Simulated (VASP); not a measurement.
# Si16C (a cell with a defect) in VASP: single point with PBE

Aim: the single point of Si16C (a cell with a defect) with PBE.

Everything below comes from runs of VASP 6.6.1. Logs are shortened: lines on timing, memory, paths and dates and some standing lists are left out, and cuts for length are marked.

### 1 The cell of the first run

The cell holds a defect, 17 atoms: a = 7.679 Å, b = 7.679 Å, c = 7.679 Å, α = 60.00°, β = 60.00°, γ = 60.00°.

### 2 Single point, PBE, collinear spin

INCAR

```
SYSTEM = Si16C
ALGO     = Normal         ! electronic algorithm
EDIFF    = 1E-7           ! SCF threshold, eV
ENCUT    = 520            ! plane-wave cutoff, eV
GGA      = PE             ! functional
ISIF     = 2              ! what is computed and relaxed
ISMEAR   = -1             ! smearing method
ISPIN    = 2              ! spin polarisation
LASPH    = .TRUE.         ! aspherical terms in the spheres
LCHARG   = .FALSE.        ! write CHGCAR
LORBIT   = 11             ! projections on sites
LREAL    = Auto         
LWAVE    = .FALSE.        ! write WAVECAR
MAGMOM   = 0 0 0 0 0 0 0 0 0 0 0 0 0 0 0 0 1 ! initial moments
NBANDS   = 52             ! bands
NELM     = 150            ! most SCF steps
PREC     = Accurate       ! precision mode
SIGMA    = 0.02           ! smearing width, eV
```

KPOINTS

```
k-points
0
G
  2 2 2
  0 0 0
```

POSCAR

```
Si16C
1.0
    0.0000000000      5.4300000000      5.4300000000
    5.4300000000      0.0000000000      5.4300000000
    5.4300000000      5.4300000000      0.0000000000
Si C
16 1
Direct
    0.0167009196     -0.0150318465     -0.0139189231
    0.1390834420      0.1112493667      0.1103643401
    0.0214236365     -0.0273528929      0.4842009543
    0.1292010494      0.1098660049      0.6129379390
    0.0211211583      0.4850884051     -0.0276014738
    0.1296504398      0.6118889812      0.1106894571
   -0.0028705057      0.4780065444      0.4787798629
    0.1514534443      0.5983213029      0.5982387148
    0.5119986595     -0.0149253281     -0.0138702973
    0.6439133977      0.1060775994      0.1059887924
    0.4923484171      0.0419358445      0.4731929645
    0.6477004115      0.1098941891      0.6130213216
    0.4931485357      0.4736133509      0.0399477458
    0.6475018155      0.6120309328      0.1106518579
    0.5456457969      0.4780849011      0.4787794379
    0.5568627193      0.6940497422      0.6924975420
    0.7188106626      0.5331767023      0.5287284639
```

Potentials or basis: VASP PAW PBE potentials, release 64 (Si, C).

On the command line:

```console
cat potpaw_PBE.64/Si/POTCAR potpaw_PBE.64/C/POTCAR > POTCAR
mpirun -np 1 vasp_std > vasp.out
```

OUTCAR:

```text
SYSTEM = Si16C
   EDIFF = 1E-7
   ENCUT = 520
   GGA = PE
   ISIF = 2
   ISMEAR = -1
   ISPIN = 2
   LASPH = .TRUE.
   LORBIT = 11
   LREAL = Auto
   NELM = 150
   PREC = Accurate

 ion  position               nearest neighbor table
   1  0.017  0.985  0.986-  10 2.34   2 2.34   6 2.34   4 2.34
   2  0.139  0.111  0.110-   9 2.34   1 2.34   5 2.35   3 2.35
   3  0.021  0.973  0.484-   2 2.35  12 2.35   4 2.35   8 2.35
   4  0.129  0.110  0.613-  11 2.30   7 2.31   1 2.34   3 2.35
   5  0.021  0.485  0.972-   6 2.35  14 2.35   2 2.35   8 2.35
   6  0.130  0.612  0.111-  13 2.30   7 2.31   1 2.34   5 2.35
   7  0.997  0.478  0.479-  17 1.83   6 2.31   4 2.31   8 2.48  16 2.91
   8  0.151  0.598  0.598-   5 2.35   3 2.35   7 2.48  15 2.48
   9  0.512  0.985  0.986-  10 2.34   2 2.34  14 2.34  12 2.34
  10  0.644  0.106  0.106-  11 2.33  13 2.33   9 2.34   1 2.34
  11  0.492  0.042  0.473-  16 2.29  12 2.30   4 2.30  10 2.33
  12  0.648  0.110  0.613-  11 2.30  15 2.31   9 2.34   3 2.35
  13  0.493  0.474  0.040-  16 2.29  14 2.30   6 2.30  10 2.33
  14  0.648  0.612  0.111-  13 2.30  15 2.31   9 2.34   5 2.35
  15  0.546  0.478  0.479-  17 1.82  14 2.31  12 2.31   8 2.48  16 2.91
  16  0.557  0.694  0.692-  17 1.76  13 2.29  11 2.29   7 2.91  15 2.91
  17  0.719  0.533  0.529-  16 1.76  15 1.82   7 1.83

  LATTYP: Found a face centered cubic cell.
 ALAT       =    10.8600000000

  Lattice vectors:

 A1 = (   0.0000000000,   5.4300000000,   5.4300000000)
 A2 = (   5.4300000000,   0.0000000000,   5.4300000000)
 A3 = (   5.4300000000,   5.4300000000,   0.0000000000)

Analysis of symmetry for initial positions (statically):
=====================================================================
 Subroutine PRICEL returns:
 Original cell was already a primitive cell.

 Routine SETGRP: Setting up the symmetry group for a
 face centered cubic supercell.

 Subroutine GETGRP returns: Found  1 space group operations
 (whereof  1 operations were pure point group operations)
 out of a pool of 48 trial point group operations.

The static configuration has the point symmetry C_1 .

Analysis of symmetry for dynamics (positions and initial velocities):
=====================================================================
 Subroutine PRICEL returns:
 Original cell was already a primitive cell.

 Routine SETGRP: Setting up the symmetry group for a
 face centered cubic supercell.

 Subroutine GETGRP returns: Found  1 space group operations
 (whereof  1 operations were pure point group operations)
 out of a pool of 48 trial point group operations.

The dynamic configuration has the point symmetry C_1 .

Analysis of structural, dynamic, and magnetic symmetry:
=====================================================================
 Subroutine PRICEL returns:
 Original cell was already a primitive cell.

 Routine SETGRP: Setting up the symmetry group for a
 face centered cubic supercell.

 Subroutine GETGRP returns: Found  1 space group operations
 (whereof  1 operations were pure point group operations)
 out of a pool of 48 trial point group operations.

The overall configuration has the point symmetry C_1 .

 Subroutine INISYM returns: Found  1 space group operations
 (whereof  1 operations are pure point group operations),
 and found     1 'primitive' translations

----------------------------------------------------------------------------------------

                                     Primitive cell

  volume of cell :     320.2060

  direct lattice vectors                    reciprocal lattice vectors
     0.000000000  5.430000000  5.430000000    -0.092081031  0.092081031  0.092081031
     5.430000000  0.000000000  5.430000000     0.092081031 -0.092081031  0.092081031
     5.430000000  5.430000000  0.000000000     0.092081031  0.092081031 -0.092081031

  length of vectors
     7.679179644  7.679179644  7.679179644     0.159489025  0.159489025  0.159489025

  position of ions in fractional coordinates (direct lattice)
     0.016700920  0.984968153  0.986081077
     0.139083442  0.111249367  0.110364340
     0.021423637  0.972647107  0.484200954
     0.129201049  0.109866005  0.612937939
     0.021121158  0.485088405  0.972398526
     0.129650440  0.611888981  0.110689457
[... 9 lines left out ...]
     0.556862719  0.694049742  0.692497542
     0.718810663  0.533176702  0.528728464

  ion indices of the primitive-cell ions
   primitive index   ion index
                 1           1
                 2           2
                 3           3
                 4           4
                 5           5
                 6           6
[... 9 lines left out ...]
                16          16
                17          17

[... 26 lines left out ...]
 Following reciprocal coordinates:
            Coordinates               Weight
  0.000000  0.000000  0.000000      1.000000
  0.500000  0.000000  0.000000      1.000000
  0.000000  0.500000  0.000000      1.000000
  0.000000  0.000000  0.500000      1.000000
  0.500000  0.500000  0.500000      1.000000
  0.500000  0.500000  0.000000      1.000000
  0.000000  0.500000  0.500000      1.000000
  0.500000  0.000000  0.500000      1.000000
   k-points           NKPTS =      8   k-points in BZ     NKDIM =      8   number of bands    NBANDS=     52
   number of dos      NEDOS =    301   number of ions     NIONS =     17
   total plane-waves  NPLWV = 216000
   dimension x,y,z NGX =    60 NGY =   60 NGZ =   60
   dimension x,y,z NGXF=   120 NGYF=  120 NGZF=  120
   ions per type =              16   1
   NGX,Y,Z   is equivalent  to a cutoff of  12.99, 12.99, 12.99 a.u.
   NGXF,Y,Z  is equivalent  to a cutoff of  25.98, 25.98, 25.98 a.u.
 SYSTEM =  Si16C
   PREC   = accura    normal or accurate (medium, high low for compatibility)
   ISTART =      0    job   : 0-new  1-cont  2-samecut
   ICHARG =      2    charge: 1-file 2-atom 10-const
   ISPIN  =      2    spin polarized calculation?
   LNONCOLLINEAR =      F non collinear calculations
   LSORBIT =      F    spin-orbit coupling
   LASPH  =      T    aspherical Exc in radial PAW
   ENCUT  =  520.0 eV  38.22 Ry    6.18 a.u.  14.28 14.28 14.28*2*pi/ulx,y,z
   NELM   =    150;   NELMIN=  2; NELMDL= -5     # of ELM steps
   EDIFF  = 0.1E-06   stopping-criterion for ELM
   LREAL  =      T    real-space projection
   EDIFFG = 0.1E-05   stopping-criterion for IOM
   NSW    =      0    number of steps for IOM
   IBRION =     -1    ionic relax: 0-MD 1-quasi-New 2-CG
   NFREE  =      0    steps in history (QN), initial steepest desc. (CG)
   ISIF   =      2    stress and relaxation
   ISYM   =      2    0-nonsym 1-usesym 2-fastsym
   POTIM  = 0.5000    time-step for ionic-motion
   TEBEG  =    0.0;   TEEND  =   0.0 temperature during run
   PSTRESS=    0.0 pullay stress
   NELECT =      68.0000    total number of electrons
   NUPDOWN=      -1.0000    fix difference up-down
   EMIN   =  10.00;   EMAX   =-10.00  energy-range for DOS
   EFERMI =   0.00;   METHOD = LEGACY
   ISMEAR =    -1;   SIGMA  =   0.02  broadening in eV -4-tet -1-fermi 0-gaus
   EFERMI_NEDOS =   21; number of points for ismear=-14 and -15
   IALGO  =     38    algorithm
   IMIX   =      4    mixing-type and parameters
     AMIX     =   0.40;   BMIX     =  1.00
     AMIX_MAG =   1.60;   BMIX_MAG =  1.00
  volume/ion in A,a.u.               =      18.84       127.11
  Fermi-wavevector in a.u.,A,eV,Ry     =   0.976715  1.845724 12.979587  0.953973
  Thomas-Fermi vector in A             =   2.107356
   LORBIT       =     11    0 simple, 1 ext, 2 COOP (PROOUT), +10 PAW based schemes
   GGA     = PE    functional components
   LHFCALC =     F    Hartree Fock is set to
   AEXX    =    0.0000 exact exchange contribution
   IVDW    =     0    specifies the selected vdW correction
   LEPSILON=     F    determine dielectric tensor
   LRPA    =     F    only Hartree local field effects (RPA)
 spin polarized calculation
  energy-cutoff  :      520.00
  volume of cell :      320.21
 maximum number of plane-waves:      8646
 NGX is ok and might be reduce to    60

 number of electron      68.0000000 magnetization       0.2458191

 Free energy of the ion-electron system (eV)
  ---------------------------------------------------
  ext. energy  EPLUGINS =         0.00000000
  ---------------------------------------------------
  free energy    TOTEN  =       -91.11418097 eV

  energy without entropy =      -91.10856024  energy(sigma->0) =      -91.11137060

 E-fermi :   6.4325     XC(G=0):  -9.5542

 val. band max:        6.4139974245   @ k =   0.0000   0.5000   0.0000
 cond. band min:       6.4542001026   @ k =   0.5000   0.0000   0.0000
 fundamental gap:      0.0402026782
 Fermi energy:         6.4325079658

 spin component 1

 k-point     1 :       0.0000    0.0000    0.0000
  band No.  band energies     occupation
      1      -7.0131      1.00000
      2      -5.3464      1.00000
      3      -3.8442      1.00000
      4      -3.8111      1.00000
      5      -3.7912      1.00000
      6      -2.9477      1.00000
[... 381 lines left out ...]
     45      10.1005      0.00000
     46      10.1066      0.00000
 Fermi energy:         6.4325079658

 spin component 2

 k-point     1 :       0.0000    0.0000    0.0000
  band No.  band energies     occupation
      1      -6.9516      1.00000
      2      -5.3148      1.00000
      3      -3.8298      1.00000
      4      -3.7980      1.00000
      5      -3.7815      1.00000
      6      -2.9324      1.00000
[... 381 lines left out ...]
     45      10.1167      0.00000
     46      10.1199      0.00000
 [bands above 46 left out]

------------------------ aborting loop because EDIFF is reached ----------------------------------------

  FORCE on cell =-STRESS in cart. coord.  units (eV):
  Direction    XX          YY          ZZ          XY          YZ          ZX
  --------------------------------------------------------------------------------------
  -------------------------------------------------------------------------------------
  Total       13.9142806      6.7310770      6.7320445     -0.0111618     -2.5042226      0.0284056
  in kB       69.6212560     33.6795019     33.6843428     -0.0558488    -12.5300852      0.1421296
  external PRESSURE =      45.6617002 kB  Pullay stress =       0.0000000 kB

 VOLUME and BASIS-vectors are now :
 -----------------------------------------------------------------------------
  energy-cutoff  :      520.00
  volume of cell :      320.21
      direct lattice vectors                 reciprocal lattice vectors
     0.000000000  5.430000000  5.430000000    -0.092081031  0.092081031  0.092081031
     5.430000000  0.000000000  5.430000000     0.092081031 -0.092081031  0.092081031
     5.430000000  5.430000000  0.000000000     0.092081031  0.092081031 -0.092081031

 POSITION                                       TOTAL-FORCE (eV/Angst)
 -----------------------------------------------------------------------------------
     10.70280      5.44511      5.43906        -0.018433     -0.017835     -0.010504
      1.20336      1.35450      1.35931         0.057443      0.004252     -0.006719
      7.91068      2.74554      5.39780         0.041202      0.032287     -0.032298
      3.92483      4.02981      1.29813        -0.036539     -0.015840      0.036383
      7.91415      5.39481      2.74872         0.035643     -0.018380      0.017202
      3.92360      1.30505      4.02656        -0.031788      0.034899     -0.009641
[... 9 lines left out ...]
      7.52895      6.78403      6.79245         0.021912     -0.000586     -0.002228
      5.76615      6.77414      6.79829         0.064121      0.006270      0.004488
 -----------------------------------------------------------------------------------
    total drift:                                0.005115      0.005578      0.000047

  FREE ENERGIE OF THE ION-ELECTRON SYSTEM (eV)
  ---------------------------------------------------
  free  energy   TOTEN  =       -91.1141809652 eV

  energy  without entropy=      -91.1085602440  energy(sigma->0) =      -91.11137060

 total charge

# of ion       s       p       d       tot
------------------------------------------
    1        0.740   0.960   0.000   1.700
    2        0.737   0.965   0.000   1.703
    3        0.739   0.958   0.000   1.696
    4        0.750   0.958   0.000   1.708
    5        0.739   0.958   0.000   1.697
    6        0.751   0.958   0.000   1.709
[... 9 lines left out ...]
   16        0.802   0.918   0.000   1.720
   17        0.882   1.616   0.000   2.498
--------------------------------------------------
tot         12.876  16.823   0.000  29.699

 magnetization (x)

# of ion       s       p       d       tot
------------------------------------------
    1       -0.000   0.000   0.000   0.000
    2       -0.000   0.001   0.000   0.001
    3        0.000   0.000   0.000   0.000
    4        0.001   0.004   0.000   0.005
    5        0.000   0.000   0.000   0.000
    6        0.001   0.004   0.000   0.005
[... 9 lines left out ...]
   16       -0.000  -0.001   0.000  -0.001
   17        0.003   0.057   0.000   0.060
--------------------------------------------------
tot          0.010   0.093   0.000   0.104
```

It took 7.2 min on 1 thread of Intel Xeon 8481C, shared host; peak memory 0.72 GiB.

Results:

```yaml
Free_energy: -91.1142 eV
Pressure: 4.6 GPa
Largest_force: 0.065 eV/Å
Net_moment: 0.25 μB per cell
Site_moments: Si +0.00, +0.01, -0.00 (each value once); C +0.06 μB
Valence_electrons_inside_the_program's_atomic_spheres: Si 1.70, 1.71, 1.68, 1.65, 1.72 (each value once); C 2.50
```

Forces on the atoms (eV/Å):
```
Si  -0.018 -0.018 -0.011
Si   0.057  0.004 -0.007
Si   0.041  0.032 -0.032
Si  -0.037 -0.016  0.036
Si   0.036 -0.018  0.017
Si  -0.032  0.035 -0.010
Si  -0.029  0.029  0.034
Si  -0.021 -0.002  0.009
Si  -0.018  0.011  0.018
Si   0.033  0.001 -0.001
Si   0.006  0.042 -0.043
Si  -0.037 -0.039  0.020
Si  -0.006 -0.041  0.040
Si  -0.032  0.013 -0.037
Si  -0.030 -0.039 -0.036
Si   0.022 -0.001 -0.002
C    0.064  0.006  0.004
```

Levels at points of the mesh, in eV from the Fermi level:
Spin up:
| k point | band 30 | band 31 | band 32 | band 33 | band 34 | band 35 | band 36 | band 37 | band 38 | band 39 |
| --- | --- | --- | --- | --- | --- | --- | --- | --- | --- | --- |
| (0.00, 0.00, 0.00) | -1.51 | -1.32 | -0.90 | -0.60 | -0.58 | -0.36 | -0.27 | 0.21 | 0.34 | 0.57 |
| (0.50, 0.00, 0.00) | -1.71 | -1.51 | -1.33 | -1.11 | -0.10 | 0.43 | 0.62 | 0.93 | 1.06 | 1.11 |
| (0.00, 0.50, 0.00) | -1.82 | -1.38 | -1.35 | -1.16 | -0.13 | 0.43 | 0.65 | 0.86 | 1.02 | 1.07 |
| (0.00, 0.00, 0.50) | -1.82 | -1.38 | -1.35 | -1.17 | -0.14 | 0.43 | 0.65 | 0.86 | 1.02 | 1.08 |
| (0.50, 0.50, 0.50) | -1.71 | -1.51 | -1.33 | -1.11 | -0.10 | 0.43 | 0.62 | 0.93 | 1.06 | 1.11 |
| (0.50, 0.50, 0.00) | -1.98 | -1.97 | -1.81 | -1.15 | -0.91 | 0.77 | 1.10 | 1.28 | 1.79 | 1.97 |
| (0.00, 0.50, 0.50) | -1.95 | -1.93 | -1.86 | -1.21 | 0.24 | 0.44 | 0.99 | 1.37 | 1.61 | 1.63 |
| (0.50, 0.00, 0.50) | -1.98 | -1.97 | -1.81 | -1.15 | -0.91 | 0.77 | 1.10 | 1.28 | 1.79 | 1.97 |
Spin down:
| k point | band 32 | band 33 | band 34 | band 35 | band 36 | band 37 |
| --- | --- | --- | --- | --- | --- | --- |
| (0.00, 0.00, 0.00) | -0.90 | -0.60 | -0.58 | -0.31 | -0.26 | 0.22 |
| (0.50, 0.00, 0.00) | -1.30 | -1.11 | 0.02 | 0.44 | 0.63 | 0.94 |
| (0.00, 0.50, 0.00) | -1.35 | -1.14 | -0.02 | 0.43 | 0.66 | 0.87 |
| (0.00, 0.00, 0.50) | -1.34 | -1.15 | -0.03 | 0.43 | 0.66 | 0.87 |
| (0.50, 0.50, 0.50) | -1.30 | -1.11 | 0.03 | 0.44 | 0.63 | 0.94 |
| (0.50, 0.50, 0.00) | -1.80 | -1.13 | -0.80 | 0.78 | 1.16 | 1.28 |
| (0.00, 0.50, 0.50) | -1.84 | -1.17 | 0.25 | 0.45 | 1.15 | 1.38 |
| (0.50, 0.00, 0.50) | -1.80 | -1.13 | -0.80 | 0.78 | 1.16 | 1.28 |

Caveat: the k points lie up to 0.50 Å⁻¹ apart.
